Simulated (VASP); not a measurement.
# ZrSe2 in VASP: single point with PBE+D4

Aim: the single point of ZrSe2 with PBE+D4.

Program: VASP 6.6.1. These are calculated values, not measurements. Logs are shortened: lines on timing, memory, paths and dates and some standing lists are left out, and cuts for length are marked.

## Step 1: The cell of the first run

The cell holds a slab with vacuum, 3 atoms: a = 3.792 Å, b = 3.792 Å, c = 24.540 Å, α = 90.00°, β = 90.00°, γ = 120.00°.

## Step 2: Single point, PBE+D4

The input, INCAR:

```
SYSTEM = ZrSe2
PREC = Accurate
ENCUT = 400
EDIFF = 1E-6
ISMEAR = 0
SIGMA = 0.04
LREAL = .False.
LASPH = .True.
NELM = 120
ALGO = Normal
ISIF = 2
LWAVE = .False.
LCHARG = .True.
LDIPOL = .True.
IDIPOL = 3
DIPOL = 0.5 0.5 0.638
GGA = PE
IVDW = 13
LELF = .True.
LVHAR = .True.
LVACPOTAV = .True.
NBANDS = 19
GGA_COMPAT = .False.
NELMDL = -8
```

The input, KPOINTS:

```
regular mesh
0
Gamma
  12 12 1
  0 0 0
```

The input, POSCAR:

```
ZrSe2
1.0
    3.7916620937      0.0000000000      0.0000000000
   -1.8958310468      3.2836756957      0.0000000000
    0.0000000000      0.0000000000     24.5400000000
Se Zr
2 1
Direct
    0.6666666667      0.3333333333      0.5737636776
    0.3333333333      0.6666666667      0.7021613044
    0.0000000000      0.0000000000      0.6379493500
```

Potentials or basis: VASP PAW PBE potentials, release 64 (Se, Zr_sv).

Command:

```sh
cat potpaw_PBE.64/Se/POTCAR potpaw_PBE.64/Zr_sv/POTCAR > POTCAR
mpirun -np 1 vasp_std > vasp.out
```

OUTCAR:

```text
SYSTEM = ZrSe2
   PREC = Accurate
   ENCUT = 400
   EDIFF = 1E-6
   ISMEAR = 0
   LREAL = .False.
   LASPH = .True.
   NELM = 120
   ISIF = 2
   GGA = PE
   IVDW = 13
   NELMDL = -8

 ion  position               nearest neighbor table
   1  0.667  0.333  0.574-   3 2.70   3 2.70   3 2.70
   2  0.333  0.667  0.702-   3 2.70   3 2.70   3 2.70
   3  0.000  0.000  0.638-   1 2.70   1 2.70   1 2.70   2 2.70   2 2.70   2 2.70

  LATTYP: Found a hexagonal cell.
 ALAT       =     3.7916620937
 C/A-ratio  =     6.4720957178

  Lattice vectors:

 A1 = (   3.7916620937,   0.0000000000,   0.0000000000)
 A2 = (  -1.8958310468,   3.2836756957,   0.0000000000)
 A3 = (   0.0000000000,   0.0000000000,  24.5400000000)

Analysis of symmetry for initial positions (statically):
=====================================================================
 Subroutine PRICEL returns:
 Original cell was already a primitive cell.

 Routine SETGRP: Setting up the symmetry group for a
 hexagonal supercell.

 Subroutine GETGRP returns: Found  6 space group operations
 (whereof  6 operations were pure point group operations)
 out of a pool of 24 trial point group operations.

The static configuration has the point symmetry C_3v.

Analysis of symmetry for dynamics (positions and initial velocities):
=====================================================================
 Subroutine PRICEL returns:
 Original cell was already a primitive cell.

 Routine SETGRP: Setting up the symmetry group for a
 hexagonal supercell.

 Subroutine GETGRP returns: Found  6 space group operations
 (whereof  6 operations were pure point group operations)
 out of a pool of 24 trial point group operations.

The dynamic configuration has the point symmetry C_3v.

 Subroutine INISYM returns: Found  6 space group operations
 (whereof  6 operations are pure point group operations),
 and found     1 'primitive' translations

----------------------------------------------------------------------------------------

                                     Primitive cell

  volume of cell :     305.5374

  direct lattice vectors                    reciprocal lattice vectors
     3.791662094  0.000000000  0.000000000     0.263736582  0.152268387  0.000000000
    -1.895831047  3.283675696  0.000000000     0.000000000  0.304536773  0.000000000
     0.000000000  0.000000000 24.540000000     0.000000000  0.000000000  0.040749796

  length of vectors
     3.791662094  3.791662094 24.540000000     0.304536773  0.304536773  0.040749796

  position of ions in fractional coordinates (direct lattice)
     0.666666667  0.333333333  0.573763678
     0.333333333  0.666666667  0.702161304
     0.000000000  0.000000000  0.637949350

  ion indices of the primitive-cell ions
   primitive index   ion index
                 1           1
                 2           2
                 3           3

----------------------------------------------------------------------------------------

 KPOINTS: regular mesh

Automatic generation of k-mesh.
 Grid dimensions read from file:
 generate k-points for:   12   12    1

 Generating k-lattice:

  Cartesian coordinates                     Fractional coordinates (reciprocal lattice)
     0.021978048  0.012689032  0.000000000     0.083333333 -0.000000000  0.000000000
     0.000000000  0.025378064  0.000000000     0.000000000  0.083333333  0.000000000
     0.000000000  0.000000000  0.040749796     0.000000000  0.000000000  1.000000000

  Length of vectors
     0.025378064  0.025378064  0.040749796

  Shift w.r.t. Gamma in fractional coordinates (k-lattice)
     0.000000000  0.000000000  0.000000000

 Subroutine IBZKPT returns following result:
 ===========================================

 Found     19 irreducible k-points:

 Following reciprocal coordinates:
            Coordinates               Weight
  0.000000  0.000000  0.000000      1.000000
  0.083333  0.000000  0.000000      6.000000
  0.166667 -0.000000  0.000000      6.000000
  0.250000  0.000000  0.000000      6.000000
  0.333333  0.000000  0.000000      6.000000
  0.416667  0.000000  0.000000      6.000000
[... 11 lines left out ...]
  0.333333  0.250000  0.000000     12.000000
  0.333333  0.333333  0.000000      2.000000
   k-points           NKPTS =     19   k-points in BZ     NKDIM =     19   number of bands    NBANDS=     19
   number of dos      NEDOS =    301   number of ions     NIONS =      3
   total plane-waves  NPLWV = 125440
   dimension x,y,z NGX =    28 NGY =   28 NGZ =  160
   dimension x,y,z NGXF=    56 NGYF=   56 NGZF=  320
   ions per type =               2   1
   NGX,Y,Z   is equivalent  to a cutoff of  12.28, 12.28, 10.84 a.u.
   NGXF,Y,Z  is equivalent  to a cutoff of  24.55, 24.55, 21.68 a.u.
 SYSTEM =  ZrSe2
   PREC   = accura    normal or accurate (medium, high low for compatibility)
   ISTART =      0    job   : 0-new  1-cont  2-samecut
   ICHARG =      2    charge: 1-file 2-atom 10-const
   ISPIN  =      1    spin polarized calculation?
   LNONCOLLINEAR =      F non collinear calculations
   LSORBIT =      F    spin-orbit coupling
   LASPH  =      T    aspherical Exc in radial PAW
   ENCUT  =  400.0 eV  29.40 Ry    5.42 a.u.   6.18  6.18 40.02*2*pi/ulx,y,z
   NELM   =    120;   NELMIN=  2; NELMDL= -8     # of ELM steps
   EDIFF  = 0.1E-05   stopping-criterion for ELM
   LREAL  =      F    real-space projection
   EDIFFG = 0.1E-04   stopping-criterion for IOM
   NSW    =      0    number of steps for IOM
   IBRION =     -1    ionic relax: 0-MD 1-quasi-New 2-CG
   NFREE  =      0    steps in history (QN), initial steepest desc. (CG)
   ISIF   =      2    stress and relaxation
   ISYM   =      2    0-nonsym 1-usesym 2-fastsym
   POTIM  = 0.5000    time-step for ionic-motion
   TEBEG  =    0.0;   TEEND  =   0.0 temperature during run
   PSTRESS=    0.0 pullay stress
   NELECT =      24.0000    total number of electrons
   NUPDOWN=      -1.0000    fix difference up-down
   EMIN   =  10.00;   EMAX   =-10.00  energy-range for DOS
   EFERMI =   0.00;   METHOD = LEGACY
   ISMEAR =     0;   SIGMA  =   0.04  broadening in eV -4-tet -1-fermi 0-gaus
   EFERMI_NEDOS =   21; number of points for ismear=-14 and -15
   IALGO  =     38    algorithm
   IMIX   =      4    mixing-type and parameters
     AMIX     =   0.40;   BMIX     =  1.00
     AMIX_MAG =   1.60;   BMIX_MAG =  1.00
  volume/ion in A,a.u.               =     101.85       687.29
  Fermi-wavevector in a.u.,A,eV,Ry     =   0.701117  1.324919  6.688146  0.491565
  Thomas-Fermi vector in A             =   1.785456
   LORBIT       =      0    0 simple, 1 ext, 2 COOP (PROOUT), +10 PAW based schemes
   GGA     = PE    functional components
   LHFCALC =     F    Hartree Fock is set to
   AEXX    =    0.0000 exact exchange contribution
   IVDW    =    13    specifies the selected vdW correction
   LEPSILON=     F    determine dielectric tensor
   LRPA    =     F    only Hartree local field effects (RPA)
 non-spin polarized calculation
 Gauss-broadening in eV      SIGMA  =   0.04
  energy-cutoff  :      400.00
  volume of cell :      305.54
 maximum number of plane-waves:      5580
 NGX is ok and might be reduce to    28
   NGX = 13   NGY = 13   NGZ = 81

 dipolmoment           0.000000      0.000000     -0.000000 electrons x Angstroem

 number of electron      24.0000001 magnetization

 dipolmoment           0.000000      0.000000      0.000106 electrons x Angstroem

 Free energy of the ion-electron system (eV)
  ---------------------------------------------------
  ext. energy  EPLUGINS =         0.00000000
  ---------------------------------------------------
  free energy    TOTEN  =       -19.59246252 eV

  energy without entropy =      -19.59246252  energy(sigma->0) =      -19.59246252

 E-fermi :  -2.8710     XC(G=0):  -2.8101

 val. band max:       -3.1362247520   @ k =   0.0000   0.0000   0.0000
 cond. band min:      -2.6310401550   @ k =   0.5000   0.0000   0.0000
 fundamental gap:      0.5051845970
 Fermi energy:        -2.8710408447

 k-point     1 :       0.0000    0.0000    0.0000
  band No.  band energies     occupation
      1     -52.5752      2.00000
      2     -30.6151      2.00000
      3     -30.5072      2.00000
      4     -30.5072      2.00000
      5     -16.0662      2.00000
      6     -15.1741      2.00000
[... 11 lines left out ...]
     18       1.3961      0.00000
     19       2.1287      0.00000

 k-point     2 :       0.0833    0.0000    0.0000
  band No.  band energies     occupation
      1     -52.5744      2.00000
      2     -30.6122      2.00000
      3     -30.5195      2.00000
      4     -30.5098      2.00000
      5     -16.0054      2.00000
      6     -15.1723      2.00000
[... 11 lines left out ...]
     18       1.6485      0.00000
     19       2.2551      0.00000

 k-point     3 :       0.1667   -0.0000    0.0000
  band No.  band energies     occupation
      1     -52.5722      2.00000
      2     -30.6044      2.00000
      3     -30.5530      2.00000
      4     -30.5170      2.00000
      5     -15.8356      2.00000
      6     -15.1664      2.00000
[... 11 lines left out ...]
     18       2.2052      0.00000
     19       2.5912      0.00000

 k-point     4 :       0.2500    0.0000    0.0000
  band No.  band energies     occupation
      1     -52.5692      2.00000
      2     -30.6010      2.00000
      3     -30.5912      2.00000
      4     -30.5269      2.00000
      5     -15.5976      2.00000
      6     -15.1511      2.00000
[... 297 lines left out ...]
     18       3.9783      0.00000
     19       4.0335      0.00000

 k-point    18 :       0.3333    0.2500    0.0000
  band No.  band energies     occupation
      1     -52.5621      2.00000
      2     -30.6544      2.00000
      3     -30.6013      2.00000
      4     -30.5679      2.00000
      5     -15.0875      2.00000
      6     -14.9904      2.00000
[... 11 lines left out ...]
     18       4.0405      0.00000
     19       4.1759      0.00000

 k-point    19 :       0.3333    0.3333    0.0000
  band No.  band energies     occupation
      1     -52.5617      2.00000
      2     -30.6315      2.00000
      3     -30.6315      2.00000
      4     -30.5667      2.00000
      5     -15.0201      2.00000
      6     -15.0181      2.00000
[... 11 lines left out ...]
     18       4.2059      0.00000
     19       4.7454      0.00000

------------------------ aborting loop because EDIFF is reached ----------------------------------------

 vacuum level on the upper side and lower side of the slab       (xc-potential included)        -0.085        -0.085

  DFT-D4 for vdW energy calculation

  Edisp (eV):   -0.66531

  FORCE on cell =-STRESS in cart. coord.  units (eV):
  Direction    XX          YY          ZZ          XY          YZ          ZX
  --------------------------------------------------------------------------------------
  -------------------------------------------------------------------------------------
  Total      -0.41367    -0.41367     0.03290    -0.00000    -0.00000    -0.00000
  in kB      -2.16920    -2.16920     0.17253    -0.00000    -0.00000    -0.00000
  external pressure =       -1.39 kB  Pullay stress =        0.00 kB

 VOLUME and BASIS-vectors are now :
 -----------------------------------------------------------------------------
  energy-cutoff  :      400.00
  volume of cell :      305.54
      direct lattice vectors                 reciprocal lattice vectors
     3.791662094  0.000000000  0.000000000     0.263736582  0.152268387  0.000000000
    -1.895831047  3.283675696  0.000000000     0.000000000  0.304536773  0.000000000
     0.000000000  0.000000000 24.540000000     0.000000000  0.000000000  0.040749796

 POSITION                                       TOTAL-FORCE (eV/Angst)
 -----------------------------------------------------------------------------------
      1.89583      1.09456     14.08016         0.000000      0.000000     -0.024459
     -0.00000      2.18912     17.23104        -0.000000     -0.000000      0.020072
      0.00000      0.00000     15.65528         0.000000     -0.000000      0.004387
 -----------------------------------------------------------------------------------
    total drift:                               -0.000000     -0.000000     -0.000034

  FREE ENERGIE OF THE ION-ELECTRON SYSTEM (eV)
  ---------------------------------------------------
  free  energy   TOTEN  =       -20.2577735440 eV

  energy  without entropy=      -20.2577735440  energy(sigma->0) =      -20.25777354

 vacuum level on the upper side and lower side of the slab         2.479         2.477
```

It took 1.9 min on 1 thread of Intel Xeon 8481C, shared host; peak memory 0.36 GiB.

Results:

| Property | Result |
| --- | --- |
| Free energy | -20.2578 eV |
| Largest force | 0.024 eV/Å |
| Band gap on the k mesh | 0.51 eV (least direct gap 1.13 eV) |
| Dispersion energy per atom | -0.222 eV |
| Ionisation potential of the upper face | 5.62 eV |

Forces on the atoms (eV/Å):
```
Se   0.000  0.000 -0.024
Se   0.000  0.000  0.020
Zr   0.000  0.000  0.004
```

Levels at points of the mesh, in eV from the valence-band top:
| k point | band 9 | band 10 | band 11 | band 12 | band 13 | band 14 | band 15 | band 16 |
| --- | --- | --- | --- | --- | --- | --- | --- | --- |
| (0.00, 0.00, 0.00) | -2.51 | -1.12 | 0.00 | 0.00 | 1.13 | 1.13 | 1.73 | 4.52 |
| (0.50, 0.00, 0.00) | -2.52 | -2.44 | -1.48 | -1.05 | 0.51 | 2.60 | 2.96 | 4.79 |

Caveat: semilocal functionals underestimate gaps, and a narrow one can read as zero.
